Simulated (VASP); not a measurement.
# SiW8C8Cl4 in VASP: single point with PBE

Aim: the single point of SiW8C8Cl4 with PBE.

Everything below comes from runs of VASP 6.6.1. Logs are shortened: lines on timing, memory, paths and dates and some standing lists are left out, and cuts for length are marked.

### Step 1. The cell of the first run

The cell holds a slab with vacuum, 21 atoms: a = 5.780 Å, b = 5.780 Å, c = 17.232 Å, α = 90.00°, β = 90.00°, γ = 120.00°.

### Step 2. Single point, PBE

Contents of INCAR:

```
SYSTEM = SiW8C8Cl4
PREC = Accurate
ENCUT = 1000
EDIFF = 1E-6
ISMEAR = -1
SIGMA = 0.1
LREAL = Auto
LASPH = .True.
NELM = 120
ALGO = Normal
ISIF = 2
LWAVE = .False.
LCHARG = .False.
GGA = PE
NBANDS = 104
GGA_COMPAT = .False.
NELMDL = -8
```

Contents of KPOINTS:

```
regular mesh
0
Gamma
  2 2 1
  0 0 0
```

Contents of POSCAR:

```
SiW8C8Cl4
1.0
    5.7800000000      0.0000000000      0.0000000000
   -2.8900000000      5.0056270000      0.0000000000
    0.0000000000      0.0000000000     17.2318000000
W C Si Cl
8 8 1 4
Direct
    0.0000000000      0.0000000000      0.0580322000
    0.0000077072      0.0000638754      0.2257538890
    0.0000000000      0.5000000000      0.0580322000
   -0.0000247448      0.5000399417      0.2257520668
    0.5000000000      0.0000000000      0.0580322000
    0.4999869724      0.0000297373      0.2257559925
    0.5000000000      0.5000000000      0.0580322000
    0.4999875547      0.5000360656      0.2257388106
    0.3333284028      0.1666821820      0.1341298025
    0.3335131438      0.1666562381      0.2909271162
    0.3333282313      0.6666651724      0.1341269837
    0.3331741767      0.6665270509      0.2909217144
    0.8333271379      0.1666775790      0.1341262008
    0.8333428185      0.1667195776      0.2909192849
    0.8333178423      0.6666726765      0.1341367485
    0.8333841257      0.6669056685      0.2909292229
    0.5092086283      0.4781037590      0.5534421842
    0.1811687176      0.4756905286      0.5117370500
    0.5102334758      0.1476151247      0.5156454590
    0.8379191268      0.8048477869      0.5125460672
    0.5075557290      0.4837818853      0.6722068303
```

Potentials or basis: VASP PAW PBE potentials, release 64 (W_sv, C_h, Si, Cl).

Started as:

```
$ cat potpaw_PBE.64/W_sv/POTCAR potpaw_PBE.64/C_h/POTCAR potpaw_PBE.64/Si/POTCAR potpaw_PBE.64/Cl/POTCAR > POTCAR
$ mpirun -np 1 vasp_std > vasp.out
```

OUTCAR:

```text
SYSTEM = SiW8C8Cl4
   PREC = Accurate
   ENCUT = 1000
   EDIFF = 1E-6
   ISMEAR = -1
   LREAL = Auto
   LASPH = .True.
   NELM = 120
   ISIF = 2
   GGA = PE
   NELMDL = -8

 ion  position               nearest neighbor table
   1  0.000  0.000  0.058-   9 2.12  13 2.12  15 2.12   5 2.89   5 2.89   3 2.89   3 2.89   7 2.89
                             7 2.89   2 2.89
   2  0.000  0.000  0.226-  16 2.01  14 2.01  10 2.01  13 2.30   9 2.30  15 2.30   8 2.89   4 2.89
                             6 2.89   6 2.89   4 2.89   8 2.89   1 2.89
   3  0.000  0.500  0.058-  13 2.12  11 2.12  15 2.12   7 2.89   7 2.89   5 2.89   1 2.89   1 2.89
                             5 2.89   4 2.89
   4  1.000  0.500  0.226-  12 2.01  14 2.01  16 2.01  15 2.30  11 2.30  13 2.30   8 2.89   2 2.89
                             6 2.89   6 2.89   2 2.89   8 2.89   3 2.89
   5  0.500  0.000  0.058-  13 2.12  11 2.12   9 2.12   1 2.89   1 2.89   3 2.89   7 2.89   7 2.89
                             3 2.89   6 2.89
   6  0.500  0.000  0.226-  10 2.01  14 2.01  12 2.01   9 2.30  13 2.30  11 2.30   8 2.89   2 2.89
                             4 2.89   4 2.89   2 2.89   8 2.89   5 2.89
   7  0.500  0.500  0.058-   9 2.12  11 2.12  15 2.12   8 2.89   3 2.89   3 2.89   5 2.89   5 2.89
                             1 2.89   1 2.89
   8  0.500  0.500  0.226-  12 2.01  10 2.01  16 2.01  11 2.30  15 2.30   9 2.30   2 2.89   7 2.89
                             4 2.89   6 2.89   6 2.89   4 2.89   2 2.89
   9  0.333  0.167  0.134-   7 2.12   1 2.12   5 2.12   8 2.30   6 2.30   2 2.30
  10  0.334  0.167  0.291-   6 2.01   8 2.01   2 2.01
  11  0.333  0.667  0.134-   3 2.12   5 2.12   7 2.12   8 2.30   4 2.30   6 2.30
  12  0.333  0.667  0.291-   4 2.01   8 2.01   6 2.01
  13  0.833  0.167  0.134-   3 2.12   5 2.12   1 2.12   2 2.30   6 2.30   4 2.30
  14  0.833  0.167  0.291-   2 2.01   4 2.01   6 2.01
  15  0.833  0.667  0.134-   7 2.12   1 2.12   3 2.12   8 2.30   4 2.30   2 2.30
  16  0.833  0.667  0.291-   2 2.01   8 2.01   4 2.01
  17  0.509  0.478  0.553-  19 2.02  20 2.02  18 2.02  21 2.05
  18  0.181  0.476  0.512-  17 2.02
  19  0.510  0.148  0.516-  17 2.02
  20  0.838  0.805  0.513-  17 2.02
  21  0.508  0.484  0.672-  17 2.05

  LATTYP: Found a hexagonal cell.
 ALAT       =     5.7800000000
 C/A-ratio  =     2.9812802768

  Lattice vectors:

 A1 = (   5.7800000000,   0.0000000000,   0.0000000000)
 A2 = (  -2.8900000000,   5.0056270000,   0.0000000000)
 A3 = (   0.0000000000,   0.0000000000,  17.2318000000)

Analysis of symmetry for initial positions (statically):
=====================================================================
 Subroutine PRICEL returns:
 Original cell was already a primitive cell.

 Routine SETGRP: Setting up the symmetry group for a
 hexagonal supercell.

 Subroutine GETGRP returns: Found  1 space group operations
[... 145 lines left out ...]
   NELECT =     176.0000    total number of electrons
   NUPDOWN=      -1.0000    fix difference up-down
   EMIN   =  10.00;   EMAX   =-10.00  energy-range for DOS
   EFERMI =   0.00;   METHOD = LEGACY
   ISMEAR =    -1;   SIGMA  =   0.10  broadening in eV -4-tet -1-fermi 0-gaus
   EFERMI_NEDOS =   21; number of points for ismear=-14 and -15
   IALGO  =     38    algorithm
   IMIX   =      4    mixing-type and parameters
     AMIX     =   0.40;   BMIX     =  1.00
     AMIX_MAG =   1.60;   BMIX_MAG =  1.00
  volume/ion in A,a.u.               =      23.74       160.21
  Fermi-wavevector in a.u.,A,eV,Ry     =   1.157018  2.186447 18.213988  1.338690
  Thomas-Fermi vector in A             =   2.293633
   LORBIT       =      0    0 simple, 1 ext, 2 COOP (PROOUT), +10 PAW based schemes
   GGA     = PE    functional components
   LHFCALC =     F    Hartree Fock is set to
   AEXX    =    0.0000 exact exchange contribution
   IVDW    =     0    specifies the selected vdW correction
   LEPSILON=     F    determine dielectric tensor
   LRPA    =     F    only Hartree local field effects (RPA)
 non-spin polarized calculation
  energy-cutoff  :     1000.00
  volume of cell :      498.56
 maximum number of plane-waves:     35808
 NGX is ok and might be reduce to    60

 number of electron     176.0000004 magnetization

 Free energy of the ion-electron system (eV)
  ---------------------------------------------------
  ext. energy  EPLUGINS =         0.00000000
  ---------------------------------------------------
  free energy    TOTEN  =      -181.71918595 eV

  energy without entropy =     -181.40917313  energy(sigma->0) =     -181.56417954

 E-fermi :   2.1106     XC(G=0):  -7.9093

 val. band max:        2.0912310170   @ k =   0.5000   0.5000   0.0000
 cond. band min:       2.2577716601   @ k =   0.0000   0.0000   0.0000
 fundamental gap:      0.1665406431
 Fermi energy:         2.1106494124

 k-point     1 :       0.0000    0.0000    0.0000
  band No.  band energies     occupation
      1     -71.9963      2.00000
      2     -71.9356      2.00000
      3     -71.9356      2.00000
      4     -71.9355      2.00000
      5     -71.6886      2.00000
      6     -71.6239      2.00000
[... 401 lines left out ...]
     99       4.0153      0.00000
    100       4.0158      0.00000
 [bands above 100 left out]

------------------------ aborting loop because EDIFF is reached ----------------------------------------

  FORCE on cell =-STRESS in cart. coord.  units (eV):
  Direction    XX          YY          ZZ          XY          YZ          ZX
  --------------------------------------------------------------------------------------
  -------------------------------------------------------------------------------------
  Total       11.4202791     11.4213483      0.5282506     -0.0014009      0.0091182     -0.0263148
  in kB       36.7003608     36.7037966      1.6975932     -0.0045019      0.0293025     -0.0845655
  external PRESSURE =      25.0339168 kB  Pullay stress =       0.0000000 kB

 VOLUME and BASIS-vectors are now :
 -----------------------------------------------------------------------------
  energy-cutoff  :     1000.00
  volume of cell :      498.56
      direct lattice vectors                 reciprocal lattice vectors
     5.780000000  0.000000000  0.000000000     0.173010381  0.099887587  0.000000000
    -2.890000000  5.005627000  0.000000000     0.000000000  0.199775173  0.000000000
     0.000000000  0.000000000 17.231800000     0.000000000  0.000000000  0.058032243

 POSITION                                       TOTAL-FORCE (eV/Angst)
 -----------------------------------------------------------------------------------
      0.00000      0.00000      1.00000        -0.000160      0.001162     -0.043456
     -0.00014      0.00032      3.89015         0.004410      0.003723     -0.035373
     -1.44500      2.50281      1.00000        -0.001867      0.000743     -0.043609
      4.33474      2.50301      3.89011        -0.003804     -0.000637     -0.034833
      2.89000      0.00000      1.00000         0.000329     -0.000183     -0.044170
      2.88984      0.00015      3.89018         0.006173     -0.007117     -0.037633
[... 13 lines left out ...]
      2.51716      4.02877      8.83209        -0.015719     -0.037673      0.024609
      1.53554      2.42163     11.58333        -0.006038      0.006037     -0.062578
 -----------------------------------------------------------------------------------
    total drift:                               -0.003728     -0.003511      0.027129

  FREE ENERGIE OF THE ION-ELECTRON SYSTEM (eV)
  ---------------------------------------------------
  free  energy   TOTEN  =      -181.7191859507 eV

  energy  without entropy=     -181.4091731262  energy(sigma->0) =     -181.56417954
```

OSZICAR:

```text
N       E                     dE             d eps       ncg     rms          rms(c)
DAV:   1     0.261750634824E+04    0.26175E+04   -0.13214E+05   864   0.263E+03
DAV:   2     0.237655494402E+02   -0.25937E+04   -0.25341E+04   968   0.605E+02
DAV:   3    -0.197688592629E+03   -0.22145E+03   -0.21250E+03  1120   0.156E+02
DAV:   4    -0.208244054886E+03   -0.10555E+02   -0.10425E+02  1000   0.328E+01
[... 18 lines left out ...]
DAV:  23    -0.181719213474E+03    0.27153E-04   -0.96171E-05   968   0.366E-02    0.203E-02
DAV:  24    -0.181719200389E+03    0.13086E-04   -0.13944E-05   944   0.163E-02    0.126E-02
DAV:  25    -0.181719187518E+03    0.12871E-04   -0.18834E-05   824   0.156E-02    0.498E-03
DAV:  26    -0.181719186374E+03    0.11440E-05   -0.83834E-06   856   0.950E-03    0.526E-03
DAV:  27    -0.181719185951E+03    0.42314E-06   -0.16912E-06   656   0.386E-03
   1 F= -.18171919E+03 E0= -.18156418E+03  d E =-.310013E+00
```

stdout:

```text
POSCAR found type information on POSCAR W C SiCl
 POSCAR found :  4 types and      21 ions
 scaLAPACK will be used
 LDA part: xc-table for (Slater+PW92), standard interpolation
 POSCAR, INCAR and KPOINTS ok, starting setup
 FFT: planning ... GRIDC
 FFT: planning ... GRID_SOFT
 FFT: planning ... GRID
 WAVECAR not read
 entering main loop
```

Wall time 20 min (1 thread of AMD EPYC 9R45 (Zen 5), shared host); peak memory 1.3 GiB.

What came out:

```yaml
Free_energy: -181.7192 eV
Largest_force: 0.067 eV/Å
Band_gap_on_the_k_mesh: zero (bands 88 and 89 overlap by 0.28 eV)
```

Forces in eV/Å, atoms in the order of the input:
```
W    0.000  0.001 -0.043
W    0.004  0.004 -0.035
W   -0.002  0.001 -0.044
W   -0.004 -0.001 -0.035
W    0.000  0.000 -0.044
W    0.006 -0.007 -0.038
W    0.000  0.001 -0.044
W    0.003 -0.001 -0.024
C    0.001  0.000  0.012
C   -0.013  0.004  0.064
C   -0.001  0.000  0.012
C    0.006  0.010  0.064
C    0.000  0.000  0.012
C    0.000 -0.001  0.067
C    0.000  0.001  0.010
C    0.003 -0.012  0.062
Si  -0.001 -0.004  0.005
Cl   0.035  0.005  0.013
Cl  -0.016  0.029  0.026
Cl  -0.016 -0.038  0.025
Cl  -0.006  0.006 -0.063
```

Levels at points of the mesh, in eV from the Fermi level:
| k point | band 87 | band 88 | band 89 | band 90 | band 91 | band 92 | band 93 | band 94 |
| --- | --- | --- | --- | --- | --- | --- | --- | --- |
| (0.00, 0.00, 0.00) | 0.15 | 0.26 | 0.26 | 1.09 | 1.53 | 1.53 | 1.53 | 2.13 |
| (0.50, 0.00, 0.00) | -0.59 | -0.59 | -0.02 | -0.02 | 1.07 | 1.07 | 1.35 | 1.35 |
| (0.00, 0.50, 0.00) | -0.59 | -0.59 | -0.02 | -0.02 | 1.07 | 1.07 | 1.35 | 1.35 |
| (0.50, 0.50, 0.00) | -0.59 | -0.59 | -0.02 | -0.02 | 1.07 | 1.07 | 1.35 | 1.35 |

Caveat: the k points lie up to 0.63 Å⁻¹ apart; there is no dipole correction, which matters where the two faces differ; spin-orbit coupling is left out, which moves the levels of the heavy elements.

The gap in the log of VASP goes by the Fermi energy; the results here count the filled bands.